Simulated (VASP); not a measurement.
# SmTa3Cl2 (P3m1) in VASP: notebook

SmTa3Cl2 is run at these levels: PBE; tasks: single point.

All numbers are computed with VASP 6.6.1; they aren't measurements. Logs are shortened: lines on timing, memory, paths and dates and some standing lists are left out, and cuts for length are marked.

### 1 The cell of the first run

Symmetry: P3m1, No. 156, trigonal system. The conventional cell has a = 4.828 Å, b = 4.828 Å, c = 6.519 Å, α = 90.00°, β = 90.00°, γ = 120.00°. Sm (site symmetry 3m) has 6 Cl at 2.79 to 2.91 Å and 5 Ta at 3.06 to 3.73 Å within 3.8 Å. Within 3.2 Å of Ta (site symmetry 3m) lie 1 Cl at 2.43 Å and 6 Ta at 2.85 to 2.88 Å. Within 3.3 Å of Ta (site symmetry 3m) lie 1 Cl at 2.46 Å and 6 Ta at 2.79 to 2.88 Å. Ta (site symmetry 3m) has 6 Ta at 2.79 to 2.85 Å and 2 Sm at 3.06 to 3.45 Å and 3 Cl at 3.82 Å within 3.9 Å. Within 3.2 Å of Cl (site symmetry 3m) lie 1 Ta at 2.43 Å and 3 Sm at 2.79 Å and 3 Cl at 2.93 Å. Within 3.3 Å of Cl (site symmetry 3m) lie 1 Ta at 2.46 Å and 3 Sm at 2.91 Å and 3 Cl at 2.93 Å.

### 2 Single point, PBE (21.93 Å³/atom)

Contents of INCAR:

```
ALGO     = Normal         # electronic algorithm
EDIFF    = 1E-6           # SCF threshold, eV
ENCUT    = 500            # plane-wave cutoff, eV
GGA      = PE             # functional
GGA_COMPAT= False        
ISIF     = 2              # what is computed and relaxed
ISMEAR   = 0              # smearing method
LASPH    = True           # aspherical terms in the spheres
LCHARG   = True           # write CHGCAR
LELF     = True           # ELF
LMAXMIX  = 6              # l up to which the mixer works
LREAL    = False          # projectors in reciprocal space
LVHAR    = True         
LWAVE    = False          # write WAVECAR
NBANDS   = 38             # bands
NELM     = 200            # most SCF steps
PREC     = Accurate       # precision mode
SIGMA    = 0.1            # smearing width, eV
```

Contents of KPOINTS:

```
k-points
0
Gamma
  6 6 6
```

Contents of POSCAR:

```
SmTa3Cl2
1.0
    4.8280281062      0.0000000000      0.0000000000
   -2.4140140531      4.1811949902      0.0000000000
    0.0000000000      0.0000000000      6.5187554383
Sm Ta Cl
1 3 2
Direct
    0.6666666667      0.3333333333      0.9533968498
    0.0000000000      0.0000000000      0.5736008834
    0.3333333333      0.6666666667      0.4605063763
    0.6666666667      0.3333333333      0.4834048242
    0.0000000000      0.0000000000      0.9463585569
    0.3333333333      0.6666666667      0.0827325096
```

Potentials or basis: VASP PAW PBE potentials, release 64 (Sm_3, Ta_pv, Cl), 4f in core.

The run is started by

```console
$ cat potpaw_PBE.64/Sm_3/POTCAR potpaw_PBE.64/Ta_pv/POTCAR potpaw_PBE.64/Cl/POTCAR > POTCAR
$ mpirun -np 1 vasp_std > vasp.out
```

OUTCAR:

```text
EDIFF = 1E-6
   ENCUT = 500
   GGA = PE
   ISIF = 2
   ISMEAR = 0
   LASPH = True
   LREAL = False
   NELM = 200
   PREC = Accurate

 ion  position               nearest neighbor table
   1  0.667  0.333  0.953-   5 2.79   5 2.79   5 2.79   6 2.91   6 2.91   6 2.91   4 3.06   4 3.45

   2  0.000  0.000  0.574-   5 2.43   4 2.85   4 2.85   4 2.85   3 2.88   3 2.88   3 2.88
   3  0.333  0.667  0.461-   6 2.46   4 2.79   4 2.79   4 2.79   2 2.88   2 2.88   2 2.88
   4  0.667  0.333  0.483-   3 2.79   3 2.79   3 2.79   2 2.85   2 2.85   2 2.85   1 3.06   1 3.45

   5  0.000  0.000  0.946-   2 2.43   1 2.79   1 2.79   1 2.79
   6  0.333  0.667  0.083-   3 2.46   1 2.91   1 2.91   1 2.91

  LATTYP: Found a hexagonal cell.
 ALAT       =     4.8280281062
 C/A-ratio  =     1.3501900351

  Lattice vectors:

 A1 = (   4.8280281062,   0.0000000000,   0.0000000000)
 A2 = (  -2.4140140531,   4.1811949902,   0.0000000000)
 A3 = (   0.0000000000,   0.0000000000,   6.5187554383)

Analysis of symmetry for initial positions (statically):
=====================================================================
 Subroutine PRICEL returns:
 Original cell was already a primitive cell.

 Routine SETGRP: Setting up the symmetry group for a
 hexagonal supercell.

 Subroutine GETGRP returns: Found  6 space group operations
 (whereof  6 operations were pure point group operations)
 out of a pool of 24 trial point group operations.

The static configuration has the point symmetry C_3v.

Analysis of symmetry for dynamics (positions and initial velocities):
=====================================================================
 Subroutine PRICEL returns:
 Original cell was already a primitive cell.

 Routine SETGRP: Setting up the symmetry group for a
 hexagonal supercell.

 Subroutine GETGRP returns: Found  6 space group operations
 (whereof  6 operations were pure point group operations)
 out of a pool of 24 trial point group operations.

The dynamic configuration has the point symmetry C_3v.

 Subroutine INISYM returns: Found  6 space group operations
 (whereof  6 operations are pure point group operations),
 and found     1 'primitive' translations

----------------------------------------------------------------------------------------

                                     Primitive cell

  volume of cell :     131.5936
[... 98 lines left out ...]
   LREAL  =      F    real-space projection
   EDIFFG = 0.1E-04   stopping-criterion for IOM
   NSW    =      0    number of steps for IOM
   IBRION =     -1    ionic relax: 0-MD 1-quasi-New 2-CG
   NFREE  =      0    steps in history (QN), initial steepest desc. (CG)
   ISIF   =      2    stress and relaxation
   ISYM   =      2    0-nonsym 1-usesym 2-fastsym
   POTIM  = 0.5000    time-step for ionic-motion
   TEBEG  =    0.0;   TEEND  =   0.0 temperature during run
   PSTRESS=    0.0 pullay stress
   NELECT =      58.0000    total number of electrons
   NUPDOWN=      -1.0000    fix difference up-down
   EMIN   =  10.00;   EMAX   =-10.00  energy-range for DOS
   EFERMI =   0.00;   METHOD = LEGACY
   ISMEAR =     0;   SIGMA  =   0.10  broadening in eV -4-tet -1-fermi 0-gaus
   EFERMI_NEDOS =   21; number of points for ismear=-14 and -15
   IALGO  =     38    algorithm
   IMIX   =      4    mixing-type and parameters
     AMIX     =   0.40;   BMIX     =  1.00
     AMIX_MAG =   1.60;   BMIX_MAG =  1.00
  volume/ion in A,a.u.               =      21.93       148.01
  Fermi-wavevector in a.u.,A,eV,Ry     =   1.245869  2.354352 21.118836  1.552191
  Thomas-Fermi vector in A             =   2.380072
   LORBIT       =      0    0 simple, 1 ext, 2 COOP (PROOUT), +10 PAW based schemes
   GGA     = PE    functional components
   LHFCALC =     F    Hartree Fock is set to
   AEXX    =    0.0000 exact exchange contribution
   IVDW    =     0    specifies the selected vdW correction
   LEPSILON=     F    determine dielectric tensor
   LRPA    =     F    only Hartree local field effects (RPA)
 non-spin polarized calculation
 Gauss-broadening in eV      SIGMA  =   0.10
  energy-cutoff  :      500.00
  volume of cell :      131.59
 maximum number of plane-waves:      3364
 NGX is ok and might be reduce to    36
   NGX = 17   NGY = 17   NGZ = 23

 number of electron      58.0000004 magnetization

 Free energy of the ion-electron system (eV)
  ---------------------------------------------------
  ext. energy  EPLUGINS =         0.00000000
  ---------------------------------------------------
  free energy    TOTEN  =       -45.13702589 eV

  energy without entropy =      -45.11454693  energy(sigma->0) =      -45.12578641

 E-fermi :   4.8797     XC(G=0): -10.7736

 val. band max:        4.8696110818   @ k =   0.1667   0.1667   0.5000
 cond. band min:       4.8871157041   @ k =   0.3333   0.3333   0.5000
 fundamental gap:      0.0175046223
 Fermi energy:         4.8796739783

 k-point     1 :       0.0000    0.0000    0.0000
  band No.  band energies     occupation
      1     -36.7937      2.00000
      2     -29.5544      2.00000
      3     -29.5048      2.00000
      4     -29.4257      2.00000
      5     -29.4257      2.00000
      6     -29.3309      2.00000
[... 973 lines left out ...]
     37       8.1084      0.00000
     38       8.2600      0.00000

 [... further k-points ...]

------------------------ aborting loop because EDIFF is reached ----------------------------------------

  FORCE on cell =-STRESS in cart. coord.  units (eV):
  Direction    XX          YY          ZZ          XY          YZ          ZX
  --------------------------------------------------------------------------------------
  -------------------------------------------------------------------------------------
  Total        1.6166692      1.6166692      1.6407822     -0.0000000      0.0000000      0.0000000
  in kB       19.6832524     19.6832524     19.9768320     -0.0000000      0.0000000      0.0000000
  external PRESSURE =      19.7811122 kB  Pullay stress =       0.0000000 kB

 VOLUME and BASIS-vectors are now :
 -----------------------------------------------------------------------------
  energy-cutoff  :      500.00
  volume of cell :      131.59
      direct lattice vectors                 reciprocal lattice vectors
     4.828028106  0.000000000  0.000000000     0.207123898  0.119583038  0.000000000
    -2.414014053  4.181194990  0.000000000     0.000000000  0.239166076  0.000000000
     0.000000000  0.000000000  6.518755438     0.000000000  0.000000000  0.153403515

 POSITION                                       TOTAL-FORCE (eV/Angst)
 -----------------------------------------------------------------------------------
      2.41401      1.39373      6.21496         0.000000      0.000000      0.011663
      0.00000      0.00000      3.73916         0.000000     -0.000000     -0.021139
     -0.00000      2.78746      3.00193         0.000000      0.000000      0.002800
      2.41401      1.39373      3.15120         0.000000      0.000000      0.002840
      0.00000      0.00000      6.16908         0.000000     -0.000000      0.014410
     -0.00000      2.78746      0.53931        -0.000000     -0.000000     -0.010575
 -----------------------------------------------------------------------------------
    total drift:                                0.000000      0.000000     -0.000734

  FREE ENERGIE OF THE ION-ELECTRON SYSTEM (eV)
  ---------------------------------------------------
  free  energy   TOTEN  =       -45.1370258870 eV

  energy  without entropy=      -45.1145469347  energy(sigma->0) =      -45.12578641
```

stdout:

```text
POSCAR found type information on POSCAR SmTaCl
 POSCAR found :  3 types and       6 ions
 scaLAPACK will be used
 LDA part: xc-table for (Slater+PW92), standard interpolation
 POSCAR, INCAR and KPOINTS ok, starting setup
 FFT: planning ... GRIDC
 FFT: planning ... GRID_SOFT
 FFT: planning ... GRID
 WAVECAR not read
 entering main loop
```

Run time: 75 s. Hardware: 1 thread of Intel Xeon 6975P-C (Granite Rapids), shared host; peak memory 0.32 GiB.

What came out:

```
Free energy            : -45.1370 eV
Pressure               : 2.0 GPa
Largest force          : 0.021 eV/Å
Band gap on the k mesh : zero (bands 29 and 30 overlap by 0.87 eV)
```

Forces on the atoms (eV/Å):
```
Sm   0.000  0.000  0.012
Ta   0.000  0.000 -0.021
Ta   0.000  0.000  0.003
Ta   0.000  0.000  0.003
Cl   0.000  0.000  0.014
Cl   0.000  0.000 -0.011
```

Levels at points of the mesh, in eV from the Fermi level:
```
           k point  band 27  band 28  band 29  band 30  band 31  band 32
(0.00, 0.00, 0.00)    -1.02    -0.40     0.30     0.30     0.89     0.89
(0.50, 0.00, 0.00)    -0.90    -0.84    -0.57    -0.47     1.66     1.67
(0.00, 0.00, 0.50)    -0.99     0.40     0.40     0.56     0.68     0.68
(0.50, 0.00, 0.50)    -0.91    -0.80    -0.55     0.57     0.91     1.57
```

Caveat: spin-orbit coupling is left out, which moves the levels of the heavy elements; the 4f electrons are frozen in the core, so they carry no moment and show no levels; the run has no spin polarisation.

### 3 Single point, PBE

This run uses another cell than the first one, of 22.61 Å³/atom.

Contents of INCAR:

```
SYSTEM = SmTa3Cl2
ALGO = Normal ; EDIFF = 1E-6
ENCUT = 500 ; GGA = PE
GGA_COMPAT = .False. ; ISIF = 2
ISMEAR = 0 ; LASPH = .True.
LCHARG = .False. ; LMAXMIX = 6
LREAL = .False. ; LWAVE = .False.
NBANDS = 38 ; NELM = 200
PREC = Accurate ; SIGMA = 0.1
```

Contents of KPOINTS:

```
k-points
0
Gamma
  6 6 6
  0 0 0
```

Contents of POSCAR:

```
SmTa3Cl2
1.0
    4.8365769382      0.0000000000      0.0000000000
   -2.4182884691      4.1885984958      0.0000000000
    0.0000000000      0.0000000000      6.6966304252
Sm Ta Cl
1 3 2
Direct
    0.6666666667      0.3333333333      0.9467100725
    0.0000000000      0.0000000000      0.5763324800
    0.3333333333      0.6666666667      0.4615214634
    0.6666666667      0.3333333333      0.4842032530
    0.0000000000      0.0000000000      0.9409811665
    0.3333333333      0.6666666667      0.0902515648
```

Potentials or basis: VASP PAW PBE potentials, release 64 (Sm_3, Ta_pv, Cl), 4f in core.

The run is started by

```console
$ cat potpaw_PBE.64/Sm_3/POTCAR potpaw_PBE.64/Ta_pv/POTCAR potpaw_PBE.64/Cl/POTCAR > POTCAR
$ mpirun -np 1 vasp_std > vasp.out
```

Run time: 82 s. Hardware: 1 thread of Intel Xeon 6975P-C (Granite Rapids), shared host; peak memory 0.33 GiB.

Results (log left out):

* Free energy: -45.1618 eV
* Pressure: 0.0 GPa
* Largest force: 0.023 eV/Å
* Band gap on the k mesh: zero (bands 29 and 30 overlap by 0.83 eV)

Forces in eV/Å, atoms in the order of the input:
```
Sm   0.000  0.000  0.014
Ta   0.000  0.000 -0.017
Ta   0.000  0.000  0.007
Ta   0.000  0.000  0.002
Cl   0.000  0.000  0.017
Cl   0.000  0.000 -0.023
```

Stress tensor (GPa, compression positive):
```
0.00 0.00 0.00
0.00 0.00 0.00
0.00 0.00 0.08
```

Levels at points of the mesh, in eV from the Fermi level:
```tsv
k point	band 26	band 27	band 28	band 29	band 30	band 31	band 32	band 33
(0.00, 0.00, 0.00)	-1.01	-1.01	-0.47	0.32	0.32	0.87	0.87	1.80
(0.50, 0.00, 0.00)	-1.56	-0.88	-0.82	-0.54	-0.40	1.56	1.60	2.13
(0.00, 0.00, 0.50)	-1.00	-1.00	0.42	0.42	0.48	0.68	0.68	2.13
(0.50, 0.00, 0.50)	-1.24	-0.90	-0.81	-0.52	0.54	1.02	1.43	1.69
```

Caveat: spin-orbit coupling is left out, which moves the levels of the heavy elements; the 4f electrons are frozen in the core, so they carry no moment and show no levels; the run has no spin polarisation. Spin polarisation is off, so any magnetic state and its effect on volume and gap are missing.

### 4 Single point, PBE

This run uses another cell than the first one, of 22.60 Å³/atom.

Contents of INCAR:

```
SYSTEM = SmTa3Cl2
  PREC = Accurate
  ENCUT = 500
  EDIFF = 1E-6
  ISMEAR = 0
  SIGMA = 0.1
  LREAL = .False.
  LASPH = .True.
  NELM = 200
  ALGO = Normal
  ISIF = 2
  LWAVE = .False.
  LCHARG = .False.
  GGA = PE
  NBANDS = 38
  GGA_COMPAT = .False.
  LMAXMIX = 6
```

Contents of KPOINTS:

```
regular mesh
0
Gamma
  6 6 6
  0 0 0
```

Contents of POSCAR:

```
SmTa3Cl2
1.0
    4.8360609651      0.0000000000      0.0000000000
   -2.4180304826      4.1881516500      0.0000000000
    0.0000000000      0.0000000000      6.6948313535
Sm Ta Cl
1 3 2
Direct
    0.6666666667      0.3333333333      0.9469356571
    0.0000000000      0.0000000000      0.5763908989
    0.3333333333      0.6666666667      0.4613675107
    0.6666666667      0.3333333333      0.4842705192
    0.0000000000      0.0000000000      0.9411118092
    0.3333333333      0.6666666667      0.0899236052
```

The run is started by

```console
$ cat potpaw_PBE.64/Sm_3/POTCAR potpaw_PBE.64/Ta_pv/POTCAR potpaw_PBE.64/Cl/POTCAR > POTCAR
$ mpirun -np 1 vasp_std > vasp.out
```

Wall time 82 s (1 thread of Intel Xeon 6975P-C (Granite Rapids), shared host); peak memory 0.33 GiB.

The run converged. Its results:

* Free energy: -45.1618 eV
* Pressure: 0.1 GPa
* Largest force: 0.020 eV/Å
* Band gap on the k mesh: zero (bands 29 and 30 overlap by 0.83 eV)

Forces in eV/Å, atoms in the order of the input:
```
Sm   0.000  0.000  0.013
Ta   0.000  0.000 -0.020
Ta   0.000  0.000  0.005
Ta   0.000  0.000  0.000
Cl   0.000  0.000  0.016
Cl   0.000  0.000 -0.014
```

Levels at points of the mesh, in eV from the Fermi level:
```tsv
k point	band 25	band 26	band 27	band 28	band 29	band 30	band 31	band 32	band 33	band 34
(0.00, 0.00, 0.00)	-1.18	-1.01	-1.01	-0.47	0.32	0.32	0.88	0.88	1.80	2.06
(0.50, 0.00, 0.00)	-1.76	-1.56	-0.88	-0.82	-0.54	-0.40	1.56	1.60	2.13	2.60
(0.00, 0.00, 0.50)	-1.25	-1.00	-1.00	0.42	0.42	0.49	0.69	0.69	2.13	2.13
(0.50, 0.00, 0.50)	-1.46	-1.24	-0.90	-0.81	-0.51	0.54	1.02	1.43	1.69	2.08
```

Caveat: spin-orbit coupling is left out, which moves the levels of the heavy elements; the 4f electrons are frozen in the core, so they carry no moment and show no levels; the run has no spin polarisation.

### 5 Single point, PBE

This run uses another cell than the first one, of 22.61 Å³/atom.

Contents of INCAR:

```
  ALGO = Normal
  EDIFF = 1E-6
  ENCUT = 500
  GGA = PE
  GGA_COMPAT = F
  ISIF = 2
  ISMEAR = 0
  LASPH = T
  LCHARG = F
  LMAXMIX = 6
  LREAL = F
  LWAVE = F
  NBANDS = 38
  NELM = 200
  PREC = Accurate
  SIGMA = 0.1
```

Contents of KPOINTS:

```
k-points
0
Gamma
  6 6 6
```

Contents of POSCAR:

```
SmTa3Cl2
1.0
    4.8365769382      0.0000000000      0.0000000000
   -2.4182884691      4.1885984958      0.0000000000
    0.0000000000      0.0000000000      6.6966304252
Sm Ta Cl
1 3 2
Direct
    0.6666666667      0.3333333333      0.9467100725
    0.0000000000      0.0000000000      0.5763324800
    0.3333333333      0.6666666667      0.4615214634
    0.6666666667      0.3333333333      0.4842032530
    0.0000000000      0.0000000000      0.9409811665
    0.3333333333      0.6666666667      0.0902515648
```

The run is started by

```console
$ cat potpaw_PBE.64/Sm_3/POTCAR potpaw_PBE.64/Ta_pv/POTCAR potpaw_PBE.64/Cl/POTCAR > POTCAR
$ mpirun -np 1 vasp_std > vasp.out
```

Wall time 86 s (1 thread of Intel Xeon 6975P-C (Granite Rapids), shared host); peak memory 0.33 GiB.

Results (log left out):

```
Free energy            : -45.1618 eV
Pressure               : 0.0 GPa
Largest force          : 0.023 eV/Å
Band gap on the k mesh : zero (bands 29 and 30 overlap by 0.83 eV)
```

Forces in eV/Å, atoms in the order of the input:
```
Sm   0.000  0.000  0.014
Ta   0.000  0.000 -0.017
Ta   0.000  0.000  0.007
Ta   0.000  0.000  0.002
Cl   0.000  0.000  0.017
Cl   0.000  0.000 -0.023
```

Stress tensor (GPa, compression positive):
```
0.00 0.00 0.00
0.00 0.00 0.00
0.00 0.00 0.08
```

Levels at points of the mesh, in eV from the Fermi level:
```tsv
k point	band 26	band 27	band 28	band 29	band 30	band 31	band 32	band 33
(0.00, 0.00, 0.00)	-1.01	-1.01	-0.47	0.32	0.32	0.87	0.87	1.80
(0.50, 0.00, 0.00)	-1.56	-0.88	-0.82	-0.54	-0.40	1.56	1.60	2.13
(0.00, 0.00, 0.50)	-1.00	-1.00	0.42	0.42	0.48	0.68	0.68	2.13
(0.50, 0.00, 0.50)	-1.24	-0.90	-0.81	-0.52	0.54	1.02	1.43	1.69
```

Caveat: spin-orbit coupling is left out, which moves the levels of the heavy elements; the 4f electrons are frozen in the core, so they carry no moment and show no levels; the run has no spin polarisation. With open d or f shells a metallic result of PBE can be an artefact of self-interaction; +U or a hybrid may open a gap.

(Part 1 of 2 ends here.)
